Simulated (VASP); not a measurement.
# HfN (Fm-3m) in VASP: notebook

HfN is run at these levels: PBE; tasks: relaxation of cell and atoms, single point.

Program: VASP 6.6.1. These are calculated values, not measurements. Logs are shortened: lines on timing, memory, paths and dates and some standing lists are left out, and cuts for length are marked.

### Step 1. The cell of the first run

Symmetry: Fm-3m, No. 225, cubic system. The conventional cell has a = 4.500 Å, b = 4.500 Å, c = 4.500 Å, α = 90.00°, β = 90.00°, γ = 90.00°. Hf (site symmetry m-3m) has 6 N at 2.25 Å within 3.0 Å. N (site symmetry m-3m) has 6 Hf at 2.25 Å within 3.0 Å.

### Step 2. Relaxation of cell and atoms, PBE

File INCAR:

```
SYSTEM = HfN
ALGO = Normal
EDIFF = 1E-7
EDIFFG = -0.05
ENCUT = 600
GGA = PE
GGA_COMPAT = .FALSE.
IBRION = 2
ISIF = 3
ISMEAR = 0
LASPH = .TRUE.
LCHARG = .FALSE.
LREAL = .FALSE.
LWAVE = .FALSE.
NELM = 120
NELMIN = 4
NSW = 100
PREC = Accurate
SIGMA = 0.1
```

File KPOINTS:

```
k-points
0
G
  8 8 8
  0 0 0
```

File POSCAR:

```
HfN
1.0
    0.0000000000      2.2500000000      2.2500000000
    2.2500000000      0.0000000000      2.2500000000
    2.2500000000      2.2500000000      0.0000000000
Hf N
1 1
Direct
    0.0000000000      0.0000000000      0.0000000000
    0.5000000000      0.5000000000      0.5000000000
```

Potentials or basis: VASP PAW PBE potentials, release 64 (Hf_pv, N).

Launch:

```
cat potpaw_PBE.64/Hf_pv/POTCAR potpaw_PBE.64/N/POTCAR > POTCAR
mpirun -np 1 vasp_std > vasp.out
```

OUTCAR:

```text
SYSTEM = HfN
   EDIFF = 1E-7
   EDIFFG = -0.05
   ENCUT = 600
   GGA = PE
   IBRION = 2
   ISIF = 3
   ISMEAR = 0
   LASPH = .TRUE.
   LREAL = .FALSE.
   NELM = 120
   NELMIN = 4
   NSW = 100
   PREC = Accurate

 ion  position               nearest neighbor table
   1  0.000  0.000  0.000-   2 2.25   2 2.25   2 2.25   2 2.25   2 2.25   2 2.25
   2  0.500  0.500  0.500-   1 2.25   1 2.25   1 2.25   1 2.25   1 2.25   1 2.25

  LATTYP: Found a face centered cubic cell.
 ALAT       =     4.5000000000

  Lattice vectors:

 A1 = (   0.0000000000,   2.2500000000,   2.2500000000)
 A2 = (   2.2500000000,   0.0000000000,   2.2500000000)
 A3 = (   2.2500000000,   2.2500000000,   0.0000000000)

Analysis of symmetry for initial positions (statically):
=====================================================================
 Subroutine PRICEL returns:
 Original cell was already a primitive cell.

 Routine SETGRP: Setting up the symmetry group for a
 face centered cubic supercell.

 Subroutine GETGRP returns: Found 48 space group operations
 (whereof 48 operations were pure point group operations)
 out of a pool of 48 trial point group operations.

The static configuration has the point symmetry O_h .

Analysis of symmetry for dynamics (positions and initial velocities):
=====================================================================
 Subroutine PRICEL returns:
 Original cell was already a primitive cell.

 Routine SETGRP: Setting up the symmetry group for a
 face centered cubic supercell.

 Subroutine GETGRP returns: Found 48 space group operations
 (whereof 48 operations were pure point group operations)
 out of a pool of 48 trial point group operations.

The dynamic configuration has the point symmetry O_h .

 Subroutine INISYM returns: Found 48 space group operations
 (whereof 48 operations are pure point group operations),
 and found     1 'primitive' translations

----------------------------------------------------------------------------------------

                                     Primitive cell

  volume of cell :      22.7812

  direct lattice vectors                    reciprocal lattice vectors
     0.000000000  2.250000000  2.250000000    -0.222222222  0.222222222  0.222222222
     2.250000000  0.000000000  2.250000000     0.222222222 -0.222222222  0.222222222
     2.250000000  2.250000000  0.000000000     0.222222222  0.222222222 -0.222222222

  length of vectors
     3.181980515  3.181980515  3.181980515     0.384900179  0.384900179  0.384900179

  position of ions in fractional coordinates (direct lattice)
     0.000000000  0.000000000  0.000000000
     0.500000000  0.500000000  0.500000000

  ion indices of the primitive-cell ions
   primitive index   ion index
                 1           1
                 2           2

----------------------------------------------------------------------------------------

 KPOINTS: k-points

Automatic generation of k-mesh.
 Grid dimensions read from file:
 generate k-points for:    8    8    8

 Generating k-lattice:

  Cartesian coordinates                     Fractional coordinates (reciprocal lattice)
    -0.027777778  0.027777778  0.027777778     0.125000000  0.000000000  0.000000000
     0.027777778 -0.027777778  0.027777778     0.000000000  0.125000000  0.000000000
     0.027777778  0.027777778 -0.027777778     0.000000000  0.000000000  0.125000000

  Length of vectors
     0.048112522  0.048112522  0.048112522

  Shift w.r.t. Gamma in fractional coordinates (k-lattice)
     0.000000000  0.000000000  0.000000000

 Subroutine IBZKPT returns following result:
 ===========================================

 Found     29 irreducible k-points:

 Following reciprocal coordinates:
            Coordinates               Weight
  0.000000  0.000000  0.000000      1.000000
  0.125000  0.000000  0.000000      8.000000
  0.250000  0.000000  0.000000      8.000000
  0.375000  0.000000  0.000000      8.000000
  0.500000  0.000000  0.000000      4.000000
  0.125000  0.125000  0.000000      6.000000
[... 16 lines left out ...]
  0.500000  0.250000  0.125000     48.000000
 -0.375000  0.250000  0.125000     24.000000
 [... further k-points ...]
   k-points           NKPTS =     29   k-points in BZ     NKDIM =     29   number of bands    NBANDS=     11
   number of dos      NEDOS =    301   number of ions     NIONS =      2
   total plane-waves  NPLWV =  21952
   dimension x,y,z NGX =    28 NGY =   28 NGZ =   28
   dimension x,y,z NGXF=    56 NGYF=   56 NGZF=   56
   ions per type =               1   1
   NGX,Y,Z   is equivalent  to a cutoff of  14.63, 14.63, 14.63 a.u.
   NGXF,Y,Z  is equivalent  to a cutoff of  29.26, 29.26, 29.26 a.u.
 SYSTEM =  HfN
   PREC   = accura    normal or accurate (medium, high low for compatibility)
   ISTART =      0    job   : 0-new  1-cont  2-samecut
   ICHARG =      2    charge: 1-file 2-atom 10-const
   ISPIN  =      1    spin polarized calculation?
   LNONCOLLINEAR =      F non collinear calculations
   LSORBIT =      F    spin-orbit coupling
   LASPH  =      T    aspherical Exc in radial PAW
   ENCUT  =  600.0 eV  44.10 Ry    6.64 a.u.   6.36  6.36  6.36*2*pi/ulx,y,z
   NELM   =    120;   NELMIN=  4; NELMDL= -5     # of ELM steps
   EDIFF  = 0.1E-06   stopping-criterion for ELM
   LREAL  =      F    real-space projection
   EDIFFG = -.5E-01   stopping-criterion for IOM
   NSW    =    100    number of steps for IOM
   IBRION =      2    ionic relax: 0-MD 1-quasi-New 2-CG
   NFREE  =      1    steps in history (QN), initial steepest desc. (CG)
   ISIF   =      3    stress and relaxation
   ISYM   =      2    0-nonsym 1-usesym 2-fastsym
   POTIM  = 0.5000    time-step for ionic-motion
   TEBEG  =    0.0;   TEEND  =   0.0 temperature during run
   PSTRESS=    0.0 pullay stress
   NELECT =      15.0000    total number of electrons
   NUPDOWN=      -1.0000    fix difference up-down
   EMIN   =  10.00;   EMAX   =-10.00  energy-range for DOS
   EFERMI =   0.00;   METHOD = LEGACY
   ISMEAR =     0;   SIGMA  =   0.10  broadening in eV -4-tet -1-fermi 0-gaus
   EFERMI_NEDOS =   21; number of points for ismear=-14 and -15
   IALGO  =     38    algorithm
   IMIX   =      4    mixing-type and parameters
     AMIX     =   0.40;   BMIX     =  1.00
     AMIX_MAG =   1.60;   BMIX_MAG =  1.00
  volume/ion in A,a.u.               =      11.39        76.87
  Fermi-wavevector in a.u.,A,eV,Ry     =   1.424228  2.691400 27.598388  2.028424
  Thomas-Fermi vector in A             =   2.544741
   LORBIT       =      0    0 simple, 1 ext, 2 COOP (PROOUT), +10 PAW based schemes
   GGA     = PE    functional components
   LHFCALC =     F    Hartree Fock is set to
   AEXX    =    0.0000 exact exchange contribution
   IVDW    =     0    specifies the selected vdW correction
   LEPSILON=     F    determine dielectric tensor
   LRPA    =     F    only Hartree local field effects (RPA)
 conjugate gradient relaxation of ions
 non-spin polarized calculation
 Gauss-broadening in eV      SIGMA  =   0.10
  energy-cutoff  :      600.00
  volume of cell :       22.78
 maximum number of plane-waves:       778
 NGX is ok and might be reduce to    28
   NGX = 13   NGY = 13   NGZ = 13

--------------------------------------- Ionic step        1  -------------------------------------------

 number of electron      15.0000002 magnetization

 Free energy of the ion-electron system (eV)
  ---------------------------------------------------
  ext. energy  EPLUGINS =         0.00000000
  ---------------------------------------------------
  free energy    TOTEN  =       -21.73461897 eV

  energy without entropy =      -21.73065797  energy(sigma->0) =      -21.73263847

------------------------ aborting loop because EDIFF is reached ----------------------------------------

  FORCE on cell =-STRESS in cart. coord.  units (eV):
  Direction    XX          YY          ZZ          XY          YZ          ZX
  --------------------------------------------------------------------------------------
  -------------------------------------------------------------------------------------
  Total        0.9455921      0.9455921      0.9455921      0.0000000     -0.0000000      0.0000000
  in kB       66.5023287     66.5023287     66.5023287      0.0000000     -0.0000000      0.0000000
  external PRESSURE =      66.5023287 kB  Pullay stress =       0.0000000 kB
[... 57 lines left out ...]
  energy  without entropy=      -21.7042749018  energy(sigma->0) =      -21.70630882

--------------------------------------- Ionic step        3  -------------------------------------------

 number of electron      15.0000001 magnetization

 Free energy of the ion-electron system (eV)
  ---------------------------------------------------
  ext. energy  EPLUGINS =         0.00000000
  ---------------------------------------------------
  free energy    TOTEN  =       -21.74555232 eV

  energy without entropy =      -21.74156227  energy(sigma->0) =      -21.74355729

 E-fermi :   8.2730     XC(G=0): -12.6715

 val. band max:        8.2335149263   @ k =   0.1250   0.0000   0.0000
 cond. band min:       8.2836593593   @ k =   0.3750   0.1250   0.0000
 fundamental gap:      0.0501444330
 Fermi energy:         8.2729722519

 k-point     1 :       0.0000    0.0000    0.0000
  band No.  band energies     occupation
      1     -22.9287      2.00000
      2     -22.9287      2.00000
      3     -22.9287      2.00000
      4      -9.1529      2.00000
      5       5.2769      2.00000
      6       5.2769      2.00000
      7       5.2769      2.00000
      8       7.9371      2.00000
      9       7.9371      2.00000
     10       7.9371      2.00000
     11       9.9689      0.00000
[... 309 lines left out ...]
 k-point    24 :      -0.3750    0.2500    0.1250
  band No.  band energies     occupation
      1     -23.6968      2.00000
      2     -23.2402      2.00000
      3     -23.0897      2.00000
      4      -7.0061      2.00000
      5       0.6043      2.00000
      6       2.5559      2.00000
      7       2.6346      2.00000
      8       9.8956      0.00000
      9      10.3135      0.00000
     10      12.5701      0.00000
     11      14.5104      0.00000

 [... further k-points ...]
[... 5 lines left out ...]
  --------------------------------------------------------------------------------------
  -------------------------------------------------------------------------------------
  Total       -0.0106224     -0.0106224     -0.0106224      0.0000000      0.0000000      0.0000000
  in kB       -0.7295679     -0.7295679     -0.7295679      0.0000000      0.0000000      0.0000000
  external PRESSURE =      -0.7295679 kB  Pullay stress =       0.0000000 kB
[... 17 lines left out ...]
  FREE ENERGIE OF THE ION-ELECTRON SYSTEM (eV)
  ---------------------------------------------------
  free  energy   TOTEN  =       -21.7455523168 eV

  energy  without entropy=      -21.7415622699  energy(sigma->0) =      -21.74355729

 reached required accuracy - stopping structural energy minimisation
```

It took 35 s on 1 thread of Intel Xeon 8481C, shared host; peak memory 0.17 GiB.

Results:

```
Free energy                           : -21.7456 eV
Relaxed volume                        : 11.66 Å³/atom
Relaxed cell                          : a = 3.207 Å, b = 3.207 Å, c = 3.207 Å, α = 60.00°, β = 60.00°, γ = 60.00°
Space group after relaxing (to 0.1 Å) : Fm-3m (No. 225)
Energy gained by relaxing             : 5.5 meV/atom
Ionic steps                           : 3
Pressure after relaxing               : -0.1 GPa
Band gap on the k mesh                : zero (an odd number of electrons rules out a gap without spin polarisation)
```

The path:
```tsv
step	energy change (eV)	largest force (eV/Å)	pressure (GPa)	volume (Å³)
1	0.0000	0.0000	6.65	22.78
2	0.0263	0.0000	-10.85	24.38
3	-0.0109	0.0000	-0.07	23.33
```

Final structure:
```cif
data_structure
_symmetry_space_group_name_H-M 'P 1'
_symmetry_Int_Tables_number 1
_cell_length_a 3.2072
_cell_length_b 3.2072
_cell_length_c 3.2072
_cell_angle_alpha 60.000
_cell_angle_beta 60.000
_cell_angle_gamma 60.000
_cell_volume 23.33
loop_
_atom_site_label
_atom_site_type_symbol
_atom_site_fract_x
_atom_site_fract_y
_atom_site_fract_z
_atom_site_occupancy
Hf1 Hf 0.00000 0.00000 0.00000 1
N1 N 0.50000 0.50000 0.50000 1
```

Levels at points of the mesh, in eV from the Fermi level:
```tsv
k point	band 5	band 6	band 7	band 8	band 9	band 10	band 11
(0.00, 0.00, 0.00)	-3.00	-3.00	-3.00	-0.34	-0.34	-0.34	1.70
(0.50, 0.00, 0.00)	-8.81	-6.11	-6.11	3.23	3.65	3.65	4.37
(0.50, 0.50, 0.00)	-5.40	-3.75	-3.67	-3.67	4.04	5.43	5.46
```

Caveat: spin-orbit coupling is left out, which moves the levels of the heavy elements; an odd number of electrons without spin polarisation forces a metal; a magnetic or distorted state may lie lower.

(Continued in part 2 of 2.)

The gap in the log of VASP goes by the Fermi energy; the results here count the filled bands.